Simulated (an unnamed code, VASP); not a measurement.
## One calculation of La, two programs

```
La
1.0
     0.00000    3.69654    3.69654
     3.69654    0.00000    3.69654
     3.69654    3.69654    0.00000
La
2
Direct
  0.12500 0.12500 0.12500
  0.87500 0.87500 0.87500
```

Alike in both runs: task relaxation of cell and atoms; functional PBE; k mesh 8 × 8 × 8; occupations fermi-dirac, width 0.05 eV; collinear spin.

```csv
,VASP,unnamed code
version,VASP 6.6.1,unnamed code
potentials or method,"VASP PAW PBE potentials, release 64 (La)","plane waves (420 eV) with PAW, scalar-relativistic"
plane-wave cutoff (eV),600,420
valence electrons in the cell,22,22
```

```tsv
	VASP	unnamed code	unnamed code less VASP
net moment per atom (μB)	0.00	0.00	0.000
relaxed volume (Å³/atom)	37.18	37.24	+0.051
relaxed length of the cell vector where the two differ most in proportion (Å)	4.720	4.722	+0.0021
```

The unnamed code's warnings: seeded moment not kept.

Neither program's run includes spin-orbit coupling. Noted on VASP's run: the volume moved by over 15 %.

Run times:

- unnamed code: 21 s of wall time on 2 threads of an Arm Neoverse V1, started by `dft run input.yaml --threads 2 --pin off --max-ram 6144MiB --backend cpu --events-out ev --progress --plain --runs-dir out`.

Each run was timed once on a host shared with other jobs, which can slow it. The unnamed code's time covers its whole relaxation, of 4 steps. The unnamed code was a development build. These times show the scale of the cost.
